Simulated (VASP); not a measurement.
Rb, 1 atom in the cell. The structure is orthorhombic, space group Fmmm (No. 69). The conventional cell has a = 5.612 Å, b = 7.862 Å, c = 8.011 Å, α = 90.00°, β = 90.00°, γ = 90.00°.  This cell differs from its parent crystal: strain +0.0187 x Voigt [0, 0, 0, 1, 0, 0].

| Item | Value |
| --- | --- |
| Program | VASP 6.6.1 |
| Task | single point |
| Functional | LDA |
| Potentials or basis | VASP PAW LDA potentials, release 64 (Rb_sv) |
| Cutoff | 520 eV |
| k mesh | 12 × 12 × 12 |
| Occupations | gaussian, width 0.15 eV |
| Spin | no spin polarisation |
| Dipole correction | no |
| Further INCAR settings | ALGO = Fast; EDIFF = 1e-06; NBANDS = 10 |

Potentials or basis: VASP PAW LDA potentials, release 64 (Rb_sv).

Launch:

```bash
$ cat potpaw_LDA.64/Rb_sv/POTCAR > POTCAR
$ mpirun -np 1 vasp_std > vasp.out
```

Hardware: 1 thread of Intel(R) Xeon(R) 6975P-C (Granite Rapids), on a shared host.

How long does it take, and how much memory?

Run time: 70 s on 1 thread of Intel(R) Xeon(R) 6975P-C (Granite Rapids), on a shared host, peak memory 0.34 GiB. Counts: scf iterations 11, k points 280.
